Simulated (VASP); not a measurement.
Here is a VASP 6.6.1 calculation.

INCAR

```
PREC = Accurate
ENCUT = 400
EDIFF = 1E-6
ISMEAR = 0
SIGMA = 0.1
LREAL = F
LASPH = T
NELM = 120
ALGO = Normal
ISIF = 2
LWAVE = F
LCHARG = T
LDIPOL = T
IDIPOL = 3
DIPOL = 0.5 0.5 0.294
GGA = PE
LELF = T
LVHAR = T
LVACPOTAV = T
NBANDS = 20
GGA_COMPAT = F
NELMDL = -8
```

The input KPOINTS:

```
regular mesh
0
Gamma
  6 6 1
```

The input POSCAR:

```
TiNb
1.0
    3.5726833880      0.0000000000      0.0000000000
    0.0000000000      3.5726833880      0.0000000000
    0.0000000000      0.0000000000     23.8000000000
Ti Nb
1 1
Direct
    0.5000000000      0.5000000000      0.2941176471
    0.0000000000      0.0000000000      0.2941176471
```

Potentials or basis: VASP PAW PBE potentials, release 64 (Ti_sv, Nb_sv).

The run is started by

```bash
$ cat potpaw_PBE.64/Ti_sv/POTCAR potpaw_PBE.64/Nb_sv/POTCAR > POTCAR
$ mpirun -np 1 vasp_std > vasp.out
```

Predict the band gap on the k mesh.

zero (an odd number of electrons rules out a gap without spin polarisation).

The PBE single point behind this (2 atoms in its input) needed 64 s on one MPI rank of Intel Xeon 8481C. The host was shared with other jobs, which can slow a run.
